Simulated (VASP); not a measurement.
# MgGeSb2 (R3m) in VASP: further runs

Runs on MgGeSb2. Level: PBE. Tasks: single point.

Program: VASP 6.6.1. These are calculated values, not measurements. Logs are shortened: lines on timing, memory, paths and dates and some standing lists are left out, and cuts for length are marked.

## (1) The cell of the first run

It takes space group R3m (No. 160, trigonal). The conventional cell has a = 4.426 Å, b = 4.426 Å, c = 21.881 Å, α = 90.00°, β = 90.00°, γ = 120.00°. Mg (site symmetry 3m) has 4 Sb at 2.69 to 2.86 Å within 3.5 Å. Within 3.4 Å of Ge (site symmetry 3m) lie 4 Sb at 2.58 to 2.76 Å. Within 3.4 Å of Sb (site symmetry 3m) lie 1 Ge at 2.58 Å and 3 Mg at 2.69 Å. Within 3.6 Å of Sb (site symmetry 3m) lie 3 Ge at 2.76 Å and 1 Mg at 2.86 Å.

## (2) Single point, PBE (30.94 Å³/atom)

INCAR

```
PREC     = Accurate       # precision mode
ENCUT    = 600            # plane-wave cutoff, eV
EDIFF    = 1E-6           # SCF threshold, eV
ISMEAR   = -1             # smearing method
SIGMA    = 0.02           # smearing width, eV
LREAL    = False          # projectors in reciprocal space
LASPH    = True           # aspherical terms in the spheres
NELM     = 120            # most SCF steps
ALGO     = Normal         # electronic algorithm
ISIF     = 2              # what is computed and relaxed
LWAVE    = False          # write WAVECAR
LCHARG   = True           # write CHGCAR
GGA      = PE             # functional
LELF     = True           # ELF
LVHAR    = True         
NBANDS   = 21             # bands
GGA_COMPAT= False
```

KPOINTS

```
Automatic mesh
0
Gamma
  6 6 6
```

POSCAR

```
MgGeSb2
1.0
    2.2131245456      1.2777480522      7.2936265607
   -2.2131245456      1.2777480522      7.2936265607
    0.0000000000     -2.5554961043      7.2936265607
Mg Ge Sb
1 1 2
Direct
    1.0052006869      0.0052006869      0.0052006869
    0.4939006167      0.4939006167      0.4939006167
    0.3762122640      0.3762122640      0.3762122640
    0.8746864324      0.8746864324      0.8746864324
```

Potentials or basis: VASP PAW PBE potentials, release 64 (Mg, Ge_d, Sb).

Command:

```sh
$ cat potpaw_PBE.64/Mg/POTCAR potpaw_PBE.64/Ge_d/POTCAR potpaw_PBE.64/Sb/POTCAR > POTCAR
$ mpirun -np 1 vasp_std > vasp.out
```

OUTCAR:

```text
PREC = Accurate
   ENCUT = 600
   EDIFF = 1E-6
   ISMEAR = -1
   LREAL = False
   LASPH = True
   NELM = 120
   ISIF = 2
   GGA = PE

 ion  position               nearest neighbor table
   1  0.005  0.005  0.005-   3 2.69   3 2.69   3 2.69   4 2.86
   2  0.494  0.494  0.494-   3 2.58   4 2.76   4 2.76   4 2.76
   3  0.376  0.376  0.376-   2 2.58   1 2.69   1 2.69   1 2.69
   4  0.875  0.875  0.875-   2 2.76   2 2.76   2 2.76   1 2.86

  LATTYP: Found a trigonal (rhomboedric) cell.
 ALAT       =     7.7283600295
 COS(alpha) =     0.8359912517

  Lattice vectors:

 A1 = (   2.2131245456,   1.2777480522,   7.2936265607)
 A2 = (  -2.2131245456,   1.2777480522,   7.2936265607)
 A3 = (   0.0000000000,  -2.5554961043,   7.2936265607)

Analysis of symmetry for initial positions (statically):
=====================================================================
 Subroutine PRICEL returns:
 Original cell was already a primitive cell.

 Routine SETGRP: Setting up the symmetry group for a
 trigonal (rhombohedral) supercell.

 Subroutine GETGRP returns: Found  6 space group operations
 (whereof  6 operations were pure point group operations)
 out of a pool of 12 trial point group operations.

The static configuration has the point symmetry C_3v.

Analysis of symmetry for dynamics (positions and initial velocities):
=====================================================================
 Subroutine PRICEL returns:
 Original cell was already a primitive cell.

 Routine SETGRP: Setting up the symmetry group for a
 trigonal (rhombohedral) supercell.

 Subroutine GETGRP returns: Found  6 space group operations
 (whereof  6 operations were pure point group operations)
 out of a pool of 12 trial point group operations.

The dynamic configuration has the point symmetry C_3v.

 Subroutine INISYM returns: Found  6 space group operations
 (whereof  6 operations are pure point group operations),
 and found     1 'primitive' translations

----------------------------------------------------------------------------------------

                                     Primitive cell

  volume of cell :     123.7502
[... 82 lines left out ...]
   NGXF,Y,Z  is equivalent  to a cutoff of  27.53, 27.53, 27.53 a.u.
 SYSTEM =  unknown system
   PREC   = accura    normal or accurate (medium, high low for compatibility)
   ISTART =      0    job   : 0-new  1-cont  2-samecut
   ICHARG =      2    charge: 1-file 2-atom 10-const
   ISPIN  =      1    spin polarized calculation?
   LNONCOLLINEAR =      F non collinear calculations
   LSORBIT =      F    spin-orbit coupling
   LASPH  =      T    aspherical Exc in radial PAW
   ENCUT  =  600.0 eV  44.10 Ry    6.64 a.u.  15.44 15.44 15.44*2*pi/ulx,y,z
   NELM   =    120;   NELMIN=  2; NELMDL= -5     # of ELM steps
   EDIFF  = 0.1E-05   stopping-criterion for ELM
   LREAL  =      F    real-space projection
   EDIFFG = 0.1E-04   stopping-criterion for IOM
   NSW    =      0    number of steps for IOM
[... 5 lines left out ...]
   TEBEG  =    0.0;   TEEND  =   0.0 temperature during run
   PSTRESS=    0.0 pullay stress
   NELECT =      26.0000    total number of electrons
   NUPDOWN=      -1.0000    fix difference up-down
   EMIN   =  10.00;   EMAX   =-10.00  energy-range for DOS
   EFERMI =   0.00;   METHOD = LEGACY
   ISMEAR =    -1;   SIGMA  =   0.02  broadening in eV -4-tet -1-fermi 0-gaus
   EFERMI_NEDOS =   21; number of points for ismear=-14 and -15
   IALGO  =     38    algorithm
   IMIX   =      4    mixing-type and parameters
     AMIX     =   0.40;   BMIX     =  1.00
     AMIX_MAG =   1.60;   BMIX_MAG =  1.00
  volume/ion in A,a.u.               =      30.94       208.78
  Fermi-wavevector in a.u.,A,eV,Ry     =   0.973234  1.839146 12.887230  0.947185
  Thomas-Fermi vector in A             =   2.103597
   LORBIT       =      0    0 simple, 1 ext, 2 COOP (PROOUT), +10 PAW based schemes
   GGA     = PE    functional components
   LHFCALC =     F    Hartree Fock is set to
   AEXX    =    0.0000 exact exchange contribution
   IVDW    =     0    specifies the selected vdW correction
   LEPSILON=     F    determine dielectric tensor
   LRPA    =     F    only Hartree local field effects (RPA)
 non-spin polarized calculation
  energy-cutoff  :      600.00
  volume of cell :      123.75
 maximum number of plane-waves:      4157
 NGX is ok and might be reduce to    64
   NGX = 31   NGY = 31   NGZ = 31

 number of electron      25.9999999 magnetization

 Free energy of the ion-electron system (eV)
  ---------------------------------------------------
  ext. energy  EPLUGINS =         0.00000000
  ---------------------------------------------------
  free energy    TOTEN  =       -14.20797169 eV

  energy without entropy =      -14.20494595  energy(sigma->0) =      -14.20645882

 E-fermi :   4.0093     XC(G=0):  -8.5363

 val. band max:        3.9789438875   @ k =  -0.3333  -0.3333   0.1667
 cond. band min:       4.0293243414   @ k =   0.5000   0.5000   0.5000
 fundamental gap:      0.0503804539
 Fermi energy:         4.0093368558

 k-point     1 :       0.0000    0.0000    0.0000
  band No.  band energies     occupation
      1     -21.0048      2.00000
      2     -21.0048      2.00000
      3     -20.9821      2.00000
      4     -20.9732      2.00000
      5     -20.9732      2.00000
      6      -7.5817      2.00000
[... 565 lines left out ...]
     20      10.4635      0.00000
     21      11.2596      0.00000

 [... further k-points ...]

------------------------ aborting loop because EDIFF is reached ----------------------------------------

  FORCE on cell =-STRESS in cart. coord.  units (eV):
  Direction    XX          YY          ZZ          XY          YZ          ZX
  --------------------------------------------------------------------------------------
  -------------------------------------------------------------------------------------
  Total        2.0013419      2.0013419      2.2256565      0.0000000      0.0000000      0.0000000
  in kB       25.9111091     25.9111091     28.8152810      0.0000000      0.0000000      0.0000000
  external PRESSURE =      26.8791664 kB  Pullay stress =       0.0000000 kB

 VOLUME and BASIS-vectors are now :
 -----------------------------------------------------------------------------
  energy-cutoff  :      600.00
  volume of cell :      123.75
      direct lattice vectors                 reciprocal lattice vectors
     2.213124546  1.277748052  7.293626561     0.225924926  0.130437817  0.045702002
    -2.213124546  1.277748052  7.293626561    -0.225924926  0.130437817  0.045702002
     0.000000000 -2.555496104  7.293626561     0.000000000 -0.260875634  0.045702002

 POSITION                                       TOTAL-FORCE (eV/Angst)
 -----------------------------------------------------------------------------------
      0.00000      0.00000      0.11380         0.000000     -0.000000     -0.106637
      0.00000      0.00000     10.80698         0.000000      0.000000      0.084491
      0.00000      0.00000      8.23186         0.000000     -0.000000     -0.130893
      0.00000      0.00000     19.13891         0.000000      0.000000      0.153039
 -----------------------------------------------------------------------------------
    total drift:                                0.000000      0.000000     -0.000130

  FREE ENERGIE OF THE ION-ELECTRON SYSTEM (eV)
  ---------------------------------------------------
  free  energy   TOTEN  =       -14.2079716900 eV

  energy  without entropy=      -14.2049459457  energy(sigma->0) =      -14.20645882
```

stdout:

```text
POSCAR found type information on POSCAR MgGeSb
 POSCAR found :  3 types and       4 ions
 scaLAPACK will be used
 LDA part: xc-table for (Slater+PW92), standard interpolation
 POSCAR, INCAR and KPOINTS ok, starting setup
 FFT: planning ... GRIDC
 FFT: planning ... GRID_SOFT
 FFT: planning ... GRID
 WAVECAR not read
 entering main loop
```

It took 8.5 min on 1 thread of Intel Xeon 8259CL, shared host; peak memory 0.61 GiB.

What came out:

* Free energy: -14.2080 eV
* Pressure: 2.7 GPa
* Largest force: 0.153 eV/Å
* Band gap on the k mesh: zero (bands 13 and 14 overlap by 0.62 eV)

Forces on the atoms (eV/Å):
```
Mg   0.000  0.000 -0.107
Ge   0.000  0.000  0.084
Sb   0.000  0.000 -0.131
Sb   0.000  0.000  0.153
```

Stress tensor (GPa, compression positive):
```
2.59 0.00 0.00
0.00 2.59 0.00
0.00 0.00 2.88
```

Caveat: spin-orbit coupling is left out, which moves the levels of the heavy elements.

## (3) Single point, PBE

This run uses another cell than the first one, of 31.94 Å³/atom.

INCAR

```
SYSTEM = MgGeSb2
PREC = Accurate ; ENCUT = 600
EDIFF = 1E-6 ; ISMEAR = -1
SIGMA = 0.02 ; LREAL = .FALSE.
LASPH = .TRUE. ; NELM = 120
ALGO = Normal ; ISIF = 2
LWAVE = .FALSE. ; LCHARG = .FALSE.
GGA = PE ; NBANDS = 21
GGA_COMPAT = .FALSE.
```

KPOINTS

```
regular mesh
0
G
  6 6 6
  0 0 0
```

POSCAR

```
MgGeSb2
1.0
    2.2368272229      1.2914327993      7.3713003819
   -2.2368272229      1.2914327993      7.3713003819
    0.0000000000     -2.5828655985      7.3713003819
Mg Ge Sb
1 1 2
Direct
    1.0058516101      0.0058516101      0.0058516101
    0.4932466678      0.4932466678      0.4932466678
    0.3763498917      0.3763498917      0.3763498917
    0.8745518305      0.8745518305      0.8745518305
```

Potentials or basis: VASP PAW PBE potentials, release 64 (Mg, Ge_d, Sb).

Command:

```sh
$ cat potpaw_PBE.64/Mg/POTCAR potpaw_PBE.64/Ge_d/POTCAR potpaw_PBE.64/Sb/POTCAR > POTCAR
$ mpirun -np 1 vasp_std > vasp.out
```

OUTCAR:

```text
SYSTEM = MgGeSb2
   PREC = Accurate
   ENCUT = 600
   EDIFF = 1E-6
   ISMEAR = -1
   LREAL = .FALSE.
   LASPH = .TRUE.
   NELM = 120
   ISIF = 2
   GGA = PE

 ion  position               nearest neighbor table
   1  0.006  0.006  0.006-   3 2.71   3 2.71   3 2.71   4 2.90
   2  0.493  0.493  0.493-   3 2.59   4 2.79   4 2.79   4 2.79
   3  0.376  0.376  0.376-   2 2.59   1 2.71   1 2.71   1 2.71
   4  0.875  0.875  0.875-   2 2.79   2 2.79   2 2.79   1 2.90

  LATTYP: Found a trigonal (rhomboedric) cell.
 ALAT       =     7.8107146933
 COS(alpha) =     0.8359737613

  Lattice vectors:

 A1 = (   2.2368272229,   1.2914327993,   7.3713003819)
 A2 = (  -2.2368272229,   1.2914327993,   7.3713003819)
 A3 = (   0.0000000000,  -2.5828655985,   7.3713003819)

Analysis of symmetry for initial positions (statically):
=====================================================================
 Subroutine PRICEL returns:
 Original cell was already a primitive cell.

 Routine SETGRP: Setting up the symmetry group for a
 trigonal (rhombohedral) supercell.

[... 169 lines left out ...]

 E-fermi :   3.7285     XC(G=0):  -8.4062

 val. band max:        3.7202406798   @ k =  -0.3333  -0.3333   0.1667
 cond. band min:       3.7409216420   @ k =   0.5000   0.5000   0.5000
 fundamental gap:      0.0206809621
 Fermi energy:         3.7284997806

 k-point     1 :       0.0000    0.0000    0.0000
  band No.  band energies     occupation
      1     -21.2421      2.00000
      2     -21.2421      2.00000
      3     -21.2189      2.00000
      4     -21.2110      2.00000
      5     -21.2110      2.00000
      6      -7.6535      2.00000
[... 565 lines left out ...]
     20      10.0723      0.00000
     21      10.8456      0.00000

 [... further k-points ...]

------------------------ aborting loop because EDIFF is reached ----------------------------------------

  FORCE on cell =-STRESS in cart. coord.  units (eV):
  Direction    XX          YY          ZZ          XY          YZ          ZX
  --------------------------------------------------------------------------------------
  -------------------------------------------------------------------------------------
  Total        0.9630043      0.9630043      1.2350725      0.0000000      0.0000000      0.0000000
  in kB       12.0764476     12.0764476     15.4882882      0.0000000      0.0000000      0.0000000
  external PRESSURE =      13.2137278 kB  Pullay stress =       0.0000000 kB

 VOLUME and BASIS-vectors are now :
 -----------------------------------------------------------------------------
  energy-cutoff  :      600.00
  volume of cell :      127.76
      direct lattice vectors                 reciprocal lattice vectors
     2.236827223  1.291432799  7.371300382     0.223530899  0.129055625  0.045220425
    -2.236827223  1.291432799  7.371300382    -0.223530899  0.129055625  0.045220425
     0.000000000 -2.582865599  7.371300382     0.000000000 -0.258111249  0.045220425

 POSITION                                       TOTAL-FORCE (eV/Angst)
 -----------------------------------------------------------------------------------
      0.00000      0.00000      0.12940         0.000000     -0.000000     -0.106472
      0.00000      0.00000     10.90761         0.000000      0.000000      0.198265
      0.00000      0.00000      8.32256         0.000000     -0.000000     -0.177646
      0.00000      0.00000     19.33975         0.000000      0.000000      0.085853
 -----------------------------------------------------------------------------------
    total drift:                                0.000000      0.000000     -0.002135

  FREE ENERGIE OF THE ION-ELECTRON SYSTEM (eV)
  ---------------------------------------------------
  free  energy   TOTEN  =       -14.2534062358 eV

  energy  without entropy=      -14.2499488106  energy(sigma->0) =      -14.25167752
```

Run time: 8.2 min. Hardware: 1 thread of Intel Xeon 8259CL, shared host; peak memory 0.61 GiB.

What came out:

```yaml
Free_energy: -14.2534 eV
Pressure: 1.3 GPa
Largest_force: 0.198 eV/Å
Band_gap_on_the_k_mesh: zero (bands 13 and 14 overlap by 0.57 eV)
```

Forces in eV/Å, atoms in the order of the input:
```
Mg   0.000  0.000 -0.106
Ge   0.000  0.000  0.198
Sb   0.000  0.000 -0.178
Sb   0.000  0.000  0.086
```

Caveat: spin-orbit coupling is left out, which moves the levels of the heavy elements.

The gap in the log of VASP goes by the Fermi energy; the results here count the filled bands.